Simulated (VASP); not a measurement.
Here is a VASP 6.6.1 calculation.

File INCAR:

```
SYSTEM = SnO
PREC = Accurate
ENCUT = 1000
EDIFF = 1E-6
ISMEAR = 0
SIGMA = 0.05
LREAL = .False.
LASPH = .True.
NELM = 120
ALGO = Normal
ISIF = 2
LWAVE = .False.
LCHARG = .False.
LDIPOL = .True.
IDIPOL = 3
DIPOL = 0.5 0.5 0.394
GGA = PE
IVDW = 12
NBANDS = 50
GGA_COMPAT = .False.
NELMDL = -8
```

The input KPOINTS:

```
regular mesh
0
Gamma
  7 7 1
  0 0 0
```

The input POSCAR:

```
SnO
1.0
    3.8201715376      0.0000000000      0.0000000000
    0.0000000000      3.8201715376      0.0000000000
    0.0000000000      0.0000000000     22.2260699824
Sn O
4 4
Direct
    0.5000000000      0.0000000000      0.2024649434
    0.0000000000      0.5000000000      0.3087831091
    0.1250000000      0.6250000000      0.4784037394
    0.6250000000      0.1250000000      0.5847219051
    0.0000000000      0.0000000000      0.2556240262
    0.5000000000      0.5000000000      0.2556240262
    0.6250000000      0.6250000000      0.5315628222
    0.1250000000      0.1250000000      0.5315628222
```

Potentials or basis: VASP PAW PBE potentials, release 64 (Sn_d, O_h).

Command:

```console
$ cat potpaw_PBE.64/Sn_d/POTCAR potpaw_PBE.64/O_h/POTCAR > POTCAR
$ mpirun -np 1 vasp_std > vasp.out
```

Task: Estimate the largest force.

Result: 0.187 eV/Å.

Task: Estimate the dispersion energy per atom.

Result: -0.159 eV.

Task: What does it give for the band gap on the k mesh?

Result: 2.07 eV (least direct gap 2.33 eV).

Forces on the atoms (eV/Å):
```
Sn  -0.009 -0.009 -0.071
Sn  -0.063 -0.063 -0.164
Sn   0.063  0.063  0.164
Sn   0.009  0.009  0.071
O    0.019 -0.047 -0.009
O   -0.047  0.019 -0.009
O    0.047 -0.019  0.009
O   -0.019  0.047  0.009
```

Caveat: the cell differs from its parent crystal (layers slid over each other); spin-orbit coupling is left out, which moves the levels of the heavy elements.

Cost: the PBE+D3(BJ) single point behind this (8 atoms in its input) took 18 min of wall time on one MPI rank of Intel Xeon Platinum 8488C (Sapphire Rapids). The host was shared, so the time is rough.
